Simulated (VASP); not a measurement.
# Si3B5: single point with PBE

Si3B5:

```xyz
8
Lattice="-2.6338 2.6338 2.6338 2.6338 -2.6338 2.6338 2.6338 2.6338 -2.6338" Properties=species:S:1:pos:R:3 pbc="T T T"
Si    2.6338    0.0000    0.0000
Si    0.0000    0.0000    2.6338
Si    0.0000    2.6338    0.0000
B     0.0000    0.0000    0.0000
B     1.3169    1.3169   -1.3169
B     1.3169   -1.3169    1.3169
B    -1.3169    1.3169    1.3169
B     1.3169    1.3169    1.3169
```

The cell was generated, and may not be a known phase.

* Program: VASP 6.6.1
* Task: single point
* Functional: PBE
* Potentials or basis: VASP PAW PBE potentials, release 64 (Si, B)
* Cutoff: 500 eV
* k mesh: 4 × 4 × 4
* Occupations: gaussian, width 0.2 eV
* Spin: no spin polarisation
* Dipole correction: no
* Further INCAR settings: ALGO = Normal; EDIFF = 1e-06; NBANDS = 24

- Pressure: -0.3 GPa
- Band gap on the k mesh: zero (an odd number of electrons rules out a gap without spin polarisation)

Levels at points of the mesh, in eV from the Fermi level:
```
           k point  band 11  band 12  band 13  band 14  band 15  band 16
(0.00, 0.00, 0.00)    -5.41    -5.41    -5.04     0.39     0.39     0.39
(0.50, 0.00, 0.00)    -0.99    -0.24     0.40     0.47     0.52     1.10
(0.50, 0.50, 0.50)    -1.60    -1.60    -0.89     0.46     3.22     3.22
```

Run time: 16 s on 1 thread of Intel Xeon 8481C, with other jobs on the host, peak memory 0.19 GiB.

Caveat: the k points lie up to 0.42 Å⁻¹ apart, too coarse for converged energies and pressures of a metal; an odd number of electrons without spin polarisation forces a metal; a magnetic or distorted state may lie lower.
